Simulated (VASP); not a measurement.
# FeSi (Pm-3m) in VASP: a series of runs

Runs on FeSi. Level: PBE. Tasks: single point.

All numbers are computed with VASP 6.6.1; they aren't measurements. Logs are shortened: lines on timing, memory, paths and dates and some standing lists are left out, and cuts for length are marked.

### Step 1. The cell of the first run

Symmetry: Pm-3m, No. 221, cubic system. The conventional cell has a = 2.759 Å, b = 2.759 Å, c = 2.759 Å, α = 90.00°, β = 90.00°, γ = 90.00°. Within 3.2 Å of Fe (site symmetry m-3m) lie 8 Si at 2.39 Å and 6 Fe at 2.76 Å. Si (site symmetry m-3m) has 8 Fe at 2.39 Å and 6 Si at 2.76 Å within 3.2 Å.

### Step 2. Single point, PBE, collinear spin, ferromagnetic start

INCAR reads:

```
PREC     = Accurate       # precision mode
ENCUT    = 600            # plane-wave cutoff, eV
EDIFF    = 1E-6           # SCF threshold, eV
ISMEAR   = 0              # smearing method
SIGMA    = 0.05           # smearing width, eV
LREAL    = F              # projectors in reciprocal space
LASPH    = T              # aspherical terms in the spheres
NELM     = 200            # most SCF steps
ALGO     = Normal         # electronic algorithm
ISIF     = 2              # what is computed and relaxed
LWAVE    = F              # write WAVECAR
LCHARG   = F              # write CHGCAR
ISPIN    = 2              # spin polarisation
MAGMOM   = 2.5 2.5 0 0    # initial moments
LORBIT   = 11             # projections on sites
LMAXMIX  = 4              # l up to which the mixer works
GGA      = PE             # functional
NBANDS   = 24             # bands
GGA_COMPAT= F
```

KPOINTS reads:

```
Automatic mesh
0
Gamma
  12 12 12
```

POSCAR reads:

```
FeSi
1.0
    0.0000000000      2.7588042432      2.7588042432
    2.7588042432      0.0000000000      2.7588042432
    2.7588042432      2.7588042432      0.0000000000
Fe Si
2 2
Direct
    0.2500000000      0.2500000000      0.2500000000
    0.7500000000      0.7500000000      0.7500000000
    0.0000000000      0.0000000000      0.0000000000
    0.5000000000      0.5000000000      0.5000000000
```

Potentials or basis: VASP PAW PBE potentials, release 64 (Fe, Si).

The run is started by

```
cat potpaw_PBE.64/Fe/POTCAR potpaw_PBE.64/Si/POTCAR > POTCAR
mpirun -np 1 vasp_std > vasp.out
```

OUTCAR:

```text
PREC = Accurate
   ENCUT = 600
   EDIFF = 1E-6
   ISMEAR = 0
   LREAL = F
   LASPH = T
   NELM = 200
   ISIF = 2
   ISPIN = 2
   LORBIT = 11
   GGA = PE

 ion  position               nearest neighbor table
   1  0.250  0.250  0.250-   3 2.39   3 2.39   3 2.39   3 2.39   4 2.39   4 2.39   4 2.39   4 2.39
                             2 2.76   2 2.76   2 2.76   2 2.76   2 2.76   2 2.76
   2  0.750  0.750  0.750-   4 2.39   4 2.39   4 2.39   3 2.39   4 2.39   3 2.39   3 2.39   3 2.39
                             1 2.76   1 2.76   1 2.76   1 2.76   1 2.76   1 2.76
   3  0.000  0.000  0.000-   2 2.39   2 2.39   2 2.39   1 2.39   2 2.39   1 2.39   1 2.39   1 2.39
                             4 2.76   4 2.76   4 2.76   4 2.76   4 2.76   4 2.76
   4  0.500  0.500  0.500-   1 2.39   1 2.39   1 2.39   1 2.39   2 2.39   2 2.39   2 2.39   2 2.39
                             3 2.76   3 2.76   3 2.76   3 2.76   3 2.76   3 2.76

  LATTYP: Found a face centered cubic cell.
 ALAT       =     5.5176084864

  Lattice vectors:

 A1 = (   0.0000000000,   2.7588042432,   2.7588042432)
 A2 = (   2.7588042432,   0.0000000000,   2.7588042432)
 A3 = (   2.7588042432,   2.7588042432,   0.0000000000)

Analysis of symmetry for initial positions (statically):
=====================================================================
 Subroutine PRICEL returns following result:

  LATTYP: Found a simple cubic cell.
 ALAT       =     2.7588042432
[... 12 lines left out ...]
 Subroutine GETGRP returns: Found 48 space group operations
 (whereof 48 operations were pure point group operations)
 out of a pool of 48 trial point group operations.

The static configuration has the point symmetry O_h .

Analysis of symmetry for dynamics (positions and initial velocities):
=====================================================================
 Subroutine PRICEL returns following result:

  LATTYP: Found a simple cubic cell.
 ALAT       =     2.7588042432
[... 12 lines left out ...]
 Subroutine GETGRP returns: Found 48 space group operations
 (whereof 48 operations were pure point group operations)
 out of a pool of 48 trial point group operations.

The dynamic configuration has the point symmetry O_h .

Analysis of structural, dynamic, and magnetic symmetry:
=====================================================================
 Subroutine PRICEL returns following result:

  LATTYP: Found a simple cubic cell.
 ALAT       =     2.7588042432
[... 12 lines left out ...]
 Subroutine GETGRP returns: Found 48 space group operations
 (whereof 48 operations were pure point group operations)
 out of a pool of 48 trial point group operations.

The overall configuration has the point symmetry O_h .

 Subroutine INISYM returns: Found 48 space group operations
 (whereof 48 operations are pure point group operations),
 and found     2 'primitive' translations

----------------------------------------------------------------------------------------

                                     Primitive cell

  volume of cell :      20.9973

  direct lattice vectors                    reciprocal lattice vectors
    -2.758804243  0.000000000  0.000000000    -0.362475882  0.000000000  0.000000000
     0.000000000  0.000000000  2.758804243     0.000000000  0.000000000  0.362475882
     0.000000000  2.758804243  0.000000000     0.000000000  0.362475882  0.000000000

  length of vectors
     2.758804243  2.758804243  2.758804243     0.362475882  0.362475882  0.362475882

  position of ions in fractional coordinates (direct lattice)
     0.500000000  0.500000000  0.500000000
     0.000000000  0.000000000  0.000000000

  ion indices of the primitive-cell ions
   primitive index   ion index
                 1           1
                 2           3

----------------------------------------------------------------------------------------

 KPOINTS: Automatic mesh

Automatic generation of k-mesh.
 Grid dimensions read from file:
 generate k-points for:   12   12   12

 Generating k-lattice:

  Cartesian coordinates                     Fractional coordinates (reciprocal lattice)
    -0.015103162  0.015103162  0.015103162     0.083333333  0.000000000  0.000000000
     0.015103162 -0.015103162  0.015103162     0.000000000  0.083333333  0.000000000
     0.015103162  0.015103162 -0.015103162     0.000000000  0.000000000  0.083333333

  Length of vectors
     0.026159443  0.026159443  0.026159443

  Shift w.r.t. Gamma in fractional coordinates (k-lattice)
     0.000000000  0.000000000  0.000000000

 Subroutine IBZKPT returns following result:
 ===========================================

 Found     72 irreducible k-points:

 Following reciprocal coordinates:
            Coordinates               Weight
  0.000000  0.000000  0.000000      1.000000
  0.083333  0.000000  0.000000      8.000000
  0.166667  0.000000  0.000000      8.000000
  0.250000  0.000000  0.000000      8.000000
  0.333333  0.000000  0.000000      8.000000
  0.416667  0.000000  0.000000      8.000000
[... 16 lines left out ...]
  0.500000  0.166667  0.000000     24.000000
 -0.416667  0.166667  0.000000     24.000000
 [... further k-points ...]
   k-points           NKPTS =     72   k-points in BZ     NKDIM =     72   number of bands    NBANDS=     24
   number of dos      NEDOS =    301   number of ions     NIONS =      4
   total plane-waves  NPLWV =  32768
   dimension x,y,z NGX =    32 NGY =   32 NGZ =   32
   dimension x,y,z NGXF=    64 NGYF=   64 NGZF=   64
   ions per type =               2   2
   NGX,Y,Z   is equivalent  to a cutoff of  13.64, 13.64, 13.64 a.u.
   NGXF,Y,Z  is equivalent  to a cutoff of  27.27, 27.27, 27.27 a.u.
 SYSTEM =  unknown system
   PREC   = accura    normal or accurate (medium, high low for compatibility)
   ISTART =      0    job   : 0-new  1-cont  2-samecut
   ICHARG =      2    charge: 1-file 2-atom 10-const
   ISPIN  =      2    spin polarized calculation?
   LNONCOLLINEAR =      F non collinear calculations
   LSORBIT =      F    spin-orbit coupling
   LASPH  =      T    aspherical Exc in radial PAW
   ENCUT  =  600.0 eV  44.10 Ry    6.64 a.u.   7.79  7.79  7.79*2*pi/ulx,y,z
   NELM   =    200;   NELMIN=  2; NELMDL= -5     # of ELM steps
   EDIFF  = 0.1E-05   stopping-criterion for ELM
   LREAL  =      F    real-space projection
   EDIFFG = 0.1E-04   stopping-criterion for IOM
   NSW    =      0    number of steps for IOM
   IBRION =     -1    ionic relax: 0-MD 1-quasi-New 2-CG
   NFREE  =      0    steps in history (QN), initial steepest desc. (CG)
   ISIF   =      2    stress and relaxation
   ISYM   =      2    0-nonsym 1-usesym 2-fastsym
   POTIM  = 0.5000    time-step for ionic-motion
   TEBEG  =    0.0;   TEEND  =   0.0 temperature during run
   PSTRESS=    0.0 pullay stress
   NELECT =      24.0000    total number of electrons
   NUPDOWN=      -1.0000    fix difference up-down
   EMIN   =  10.00;   EMAX   =-10.00  energy-range for DOS
   EFERMI =   0.00;   METHOD = LEGACY
   ISMEAR =     0;   SIGMA  =   0.05  broadening in eV -4-tet -1-fermi 0-gaus
   EFERMI_NEDOS =   21; number of points for ismear=-14 and -15
   IALGO  =     38    algorithm
   IMIX   =      4    mixing-type and parameters
     AMIX     =   0.40;   BMIX     =  1.00
     AMIX_MAG =   1.60;   BMIX_MAG =  1.00
  volume/ion in A,a.u.               =      10.50        70.85
  Fermi-wavevector in a.u.,A,eV,Ry     =   1.358567  2.567319 25.112328  1.845704
  Thomas-Fermi vector in A             =   2.485389
   LORBIT       =     11    0 simple, 1 ext, 2 COOP (PROOUT), +10 PAW based schemes
   GGA     = PE    functional components
   LHFCALC =     F    Hartree Fock is set to
   AEXX    =    0.0000 exact exchange contribution
   IVDW    =     0    specifies the selected vdW correction
   LEPSILON=     F    determine dielectric tensor
   LRPA    =     F    only Hartree local field effects (RPA)
 spin polarized calculation
 Gauss-broadening in eV      SIGMA  =   0.05
  energy-cutoff  :      600.00
  volume of cell :       41.99
 maximum number of plane-waves:      1424
   NGX = 15   NGY = 15   NGZ = 15

 number of electron      24.0000011 magnetization      -0.0028334

 number of electron      24.0000011 magnetization       0.0022456

 Free energy of the ion-electron system (eV)
  ---------------------------------------------------
  ext. energy  EPLUGINS =         0.00000000
  ---------------------------------------------------
  free energy    TOTEN  =       -29.30358996 eV

  energy without entropy =      -29.30198745  energy(sigma->0) =      -29.30278871

 E-fermi :  11.0909     XC(G=0): -13.0592

 val. band max:       11.0907317502   @ k =   0.4167   0.4167   0.0000
 cond. band min:      11.0935532209   @ k =   0.4167   0.4167   0.0000
 fundamental gap:      0.0028214708
 Fermi energy:        11.0908778094

 spin component 1

 k-point     1 :       0.0000    0.0000    0.0000
  band No.  band energies     occupation
      1      -3.2203      1.00000
      2       5.0318      1.00000
      3       5.0318      1.00000
      4       5.0318      1.00000
      5       7.2514      1.00000
      6       7.2514      1.00000
[... 637 lines left out ...]
     23      23.6995      0.00000
     24      23.8651      0.00000

 [... further k-points ...]

 spin component 2

 k-point     1 :       0.0000    0.0000    0.0000
  band No.  band energies     occupation
      1      -3.2206      1.00000
      2       5.0318      1.00000
      3       5.0318      1.00000
      4       5.0318      1.00000
      5       7.2530      1.00000
      6       7.2531      1.00000
[... 637 lines left out ...]
     23      23.6993      0.00000
     24      23.8697      0.00000

 [... further k-points ...]

------------------------ aborting loop because EDIFF is reached ----------------------------------------

  FORCE on cell =-STRESS in cart. coord.  units (eV):
  Direction    XX          YY          ZZ          XY          YZ          ZX
  --------------------------------------------------------------------------------------
  -------------------------------------------------------------------------------------
  Total        0.0477772      0.0477772      0.0477772      0.0000000      0.0000000     -0.0000000
  in kB        1.8227988      1.8227988      1.8227988      0.0000000      0.0000000     -0.0000000
  external PRESSURE =       1.8227988 kB  Pullay stress =       0.0000000 kB

 VOLUME and BASIS-vectors are now :
 -----------------------------------------------------------------------------
  energy-cutoff  :      600.00
  volume of cell :       41.99
      direct lattice vectors                 reciprocal lattice vectors
     0.000000000  2.758804243  2.758804243    -0.181237941  0.181237941  0.181237941
     2.758804243  0.000000000  2.758804243     0.181237941 -0.181237941  0.181237941
     2.758804243  2.758804243  0.000000000     0.181237941  0.181237941 -0.181237941

 POSITION                                       TOTAL-FORCE (eV/Angst)
 -----------------------------------------------------------------------------------
      1.37940      1.37940      1.37940         0.000000      0.000000      0.000000
      4.13821      4.13821      4.13821        -0.000000     -0.000000     -0.000000
      0.00000      0.00000      0.00000         0.000000      0.000000      0.000000
      2.75880      2.75880      2.75880        -0.000000     -0.000000     -0.000000
 -----------------------------------------------------------------------------------
    total drift:                               -0.000000      0.000000      0.000000

  FREE ENERGIE OF THE ION-ELECTRON SYSTEM (eV)
  ---------------------------------------------------
  free  energy   TOTEN  =       -29.3035899585 eV

  energy  without entropy=      -29.3019874543  energy(sigma->0) =      -29.30278871

 total charge

# of ion       s       p       d       tot
------------------------------------------
    1        0.445   0.643   6.652   7.739
    2        0.445   0.643   6.652   7.739
    3        0.708   0.888   0.000   1.596
    4        0.708   0.888   0.000   1.596
--------------------------------------------------
tot          2.305   3.062  13.304  18.670

 magnetization (x)

# of ion       s       p       d       tot
------------------------------------------
    1       -0.000  -0.000   0.001   0.001
    2       -0.000  -0.000   0.001   0.001
    3       -0.000  -0.000   0.000  -0.000
    4       -0.000  -0.000   0.000  -0.000
--------------------------------------------------
tot         -0.000  -0.000   0.002   0.002
```

Wall time 4.9 min (1 thread of Oxide Virtual Turin-like, shared host); peak memory 0.25 GiB.

What came out:

```yaml
Free_energy: -29.3036 eV
Pressure: 0.2 GPa
Band_gap_on_the_k_mesh: zero (filled and empty bands overlap)
Net_moment: 0.00 μB per cell
Valence_electrons_inside_the_program's_atomic_spheres: Fe 7.74; Si 1.60
```

Levels at points of the mesh, in eV from the Fermi level:
Spin up:
```
           k point  band 10  band 11  band 12  band 13  band 14  band 15
(0.00, 0.00, 0.00)    -0.88     0.05     0.05     1.62     1.62     1.62
(0.50, 0.00, 0.00)    -1.95    -1.95    -1.95     2.18     2.18     2.18
(0.50, 0.50, 0.00)    -1.87    -1.87    -0.69     0.00     0.32     2.32
```
Spin down:
| k point | band 9 | band 10 | band 11 | band 12 | band 13 | band 14 | band 15 | band 16 |
| --- | --- | --- | --- | --- | --- | --- | --- | --- |
| (0.00, 0.00, 0.00) | -0.88 | -0.88 | 0.05 | 0.05 | 1.61 | 1.61 | 1.61 | 3.24 |
| (0.50, 0.00, 0.00) | -1.95 | -1.95 | -1.95 | -1.95 | 2.18 | 2.18 | 2.18 | 2.18 |
| (0.50, 0.50, 0.00) | -2.43 | -1.87 | -1.87 | -0.69 | 0.00 | 0.32 | 2.32 | 2.75 |

Caveat: the moments typed at the start vanished in this run.

(Part 1 of 2 ends here.)
